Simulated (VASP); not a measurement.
HgTe, 2 atoms in the cell. Symmetry: F-43m, No. 216, cubic system. The conventional cell has a = 6.342 Å, b = 6.342 Å, c = 6.342 Å, α = 90.00°, β = 90.00°, γ = 90.00°. Hg (site symmetry -43m) has 4 Te at 2.75 Å within 3.6 Å. Within 3.6 Å of Te (site symmetry -43m) lie 4 Hg at 2.75 Å. 

| Quantity | Value |
| --- | --- |
| Program | VASP 6.6.1 |
| Task | single point |
| Functional | PBE-based screened hybrid with 25 % exact exchange |
| Potentials or basis | VASP PAW PBE potentials, release 64 (Hg, Te) |
| Cutoff | 520 eV |
| k mesh | 4 × 4 × 4 |
| Occupations | fermi-dirac, width 0.05 eV |
| Spin | no spin polarisation |
| Dipole correction | no |
| Grid for exact exchange (PRECFOCK) | Normal |
| Share of exact exchange | 0.25 |
| Further INCAR settings | ALGO = Normal; EDIFF = 1e-06; NBANDS = 16 |
| Screening parameter | 0.3 1/Å |

Potentials or basis: VASP PAW PBE potentials, release 64 (Hg, Te).

The run is started by

```sh
$ cat potpaw_PBE.64/Hg/POTCAR potpaw_PBE.64/Te/POTCAR > POTCAR
$ cp INCAR.step1 INCAR
$ mpirun -np 1 vasp_std > vasp.out
$ cp INCAR.step2 INCAR
$ mpirun -np 1 vasp_std > vasp.out
```

Hardware: 1 thread of Intel(R) Xeon(R) Platinum 8488C (Sapphire Rapids) (shared host).

**Question.** Estimate the wall time of this run.

**Answer.** It took 10 min on 1 thread of Intel(R) Xeon(R) Platinum 8488C (Sapphire Rapids) (shared host), peak memory 0.32 GiB. Counts: k points 8.
